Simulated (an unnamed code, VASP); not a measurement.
**Two plane-wave programs on PdPt**

File INCAR:

```
  ALGO = Normal
  EDIFF = 1E-6
  ENCUT = 520
  GGA = CA
  ISIF = 2
  ISMEAR = -1
  ISPIN = 2
  LASPH = T
  LCHARG = T
  LELF = T
  LMAXMIX = 4
  LORBIT = 11
  LREAL = F
  LVHAR = T
  LWAVE = F
  MAGMOM = 0.6 0.6
  NBANDS = 21
  NELM = 150
  PREC = Accurate
  SIGMA = 0.03
```

The input KPOINTS:

```
k-points
0
Gamma
  12 12 12
```

The input POSCAR:

```
PdPt
1.0
    1.3834012978      0.7987071117      4.5603668681
   -1.3834012978      0.7987071117      4.5603668681
    0.0000000000     -1.5974142234      4.5603668681
Pd Pt
1 1
Direct
    0.0000000000      0.0000000000      0.0000000000
    0.5000000000      0.5000000000      0.5000000000
```

Input for the unnamed code:

```yaml
crystal:
  lattice:
    - [1.3834012978, 0.7987071117, 4.5603668681]
    - [-1.3834012978, 0.7987071117, 4.5603668681]
    - [0.0, -1.5974142234, 4.5603668681]
  atoms:
    - { symbol: Pd, position: [0.0, 0.0, 0.0], spin: 0.6 }
    - { symbol: Pt, position: [0.5, 0.5, 0.5], spin: 0.6 }
magnetization:
  spin_polarized: true
kpoints:
  mp_grid: { grid: [12, 12, 12] }
scf:
  occupations: { method: fermi_dirac, width: 0.03 }
  lower_state_search: "off"
hamiltonian:
  xc: lda
  pseudopotentials: { kind: paw }
output:
  forces: true
  stress: true
  eigenvalues: true
  populations: true
  dos: { projected: true, de: 0.1, e_range: [-8, 5] }
  write_density: true
  write_potential: true
  elf: true
  volumetric_format: npy
```

Alike in both runs: task single point; functional LDA; k mesh 12 × 12 × 12; occupations fermi-dirac, width 0.03 eV; collinear spin.

```csv
,VASP,unnamed code
version,VASP 6.6.1,unnamed code
potentials or method,"VASP PAW LDA potentials, release 64 (Pd, Pt)","PAW with the unnamed code's default frozen-core files, scalar-relativistic"
plane-wave cutoff (eV),520,420
valence electrons in the cell,20,36
```

The unnamed code gave:

* pressure (GPa): -11.3
* traceless stress, the component that is largest in VASP (GPa): 0.17
* net moment per atom (μB): 0.00

**Question.** Which values does VASP return?

**Answer.** Pressure (GPa): -10.8; traceless stress, the component that is largest in VASP (GPa): 0.07; net moment per atom (μB): 0.00.

LDA's correlation is that of Perdew and Zunger in VASP and of Perdew and Wang (1992) in the unnamed code. VASP's potentials hold 20 valence electrons a cell and the unnamed code's 36, so a difference there can come from the potentials and not from the codes. The unnamed code's warnings: seeded moment not kept.

Spin-orbit coupling is off throughout.

Run times:

|  | unnamed code | VASP |
| --- | --- | --- |
| wall time | 33 s | not given |
| run on | 1 thread | 1 core |
| processor | Arm Neoverse V1 | Intel Xeon Platinum 8559C (Emerald Rapids) |
| launch command | `dft run input.yaml --threads 1 --pin off --max-ram 3072MiB --backend cpu --events-out ev --progress --plain --runs-dir out` | `mpirun -np 1 vasp_std > vasp.out` |

Each time is that of a single run on a shared host, so it is rough. A run may also have computed things that aren't shown. The unnamed code was a development build.
